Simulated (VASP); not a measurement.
Write the native input for VASP 6.6.1 that does the following.

```yaml
Task: single point
Functional: PBEsol
Potentials_or_basis: VASP PAW PBE potentials, release 64 (P)
Cutoff: 520 eV
k_mesh: 20 × 20 × 20
Occupations: gaussian, width 0.15 eV
Spin: no spin polarisation
Dipole_correction: no
Further_INCAR_settings: ALGO = Normal; EDIFF = 1e-07; NBANDS = 12
```

The structure of P lies in POSCAR:

```
P
1.0
   -1.5498635453      2.3045459397      2.2142597904
    1.5498635453     -2.3045459397      2.2142597904
    1.5498635453      2.3045459397     -2.2142597904
P
2
Direct
    0.8033091100      0.0533091100      0.7500000000
    0.1966908900      0.9466908900      0.2500000000
```

This cell differs from its parent crystal: ratio of the length along z to the lengths across it x 1.3, volume and fractional coordinates fixed.

These files were run (other wordings do the same):

INCAR

```
  PREC = Accurate
  ENCUT = 520
  EDIFF = 1E-7
  ISMEAR = 0
  SIGMA = 0.15
  LREAL = F
  LASPH = T
  NELM = 100
  ALGO = Normal
  ISIF = 2
  LWAVE = F
  LCHARG = F
  GGA = PS
  NBANDS = 12
```

KPOINTS

```
regular mesh
0
Gamma
  20 20 20
```

Potentials or basis: VASP PAW PBE potentials, release 64 (P).

Launch:

```bash
$ cat potpaw_PBE.64/P/POTCAR > POTCAR
$ mpirun -np 1 vasp_std > vasp.out
```

Results of the run:

```json
{
 "Pressure": "0.9 GPa",
 "Largest force": "0.885 eV/Å",
 "Band gap on the k mesh": "zero (bands 5 and 6 overlap by 3.01 eV)"
}
```

Caveat: the stress differs along the axes, from -13 to 9 GPa; the PAW data sets were made with another functional, which shifts forces and pressure a little.

It took 3.3 min on 1 thread of AMD EPYC 9R45 96-Core Processor (Zen 5), with other jobs on the host, peak memory 0.4 GiB.
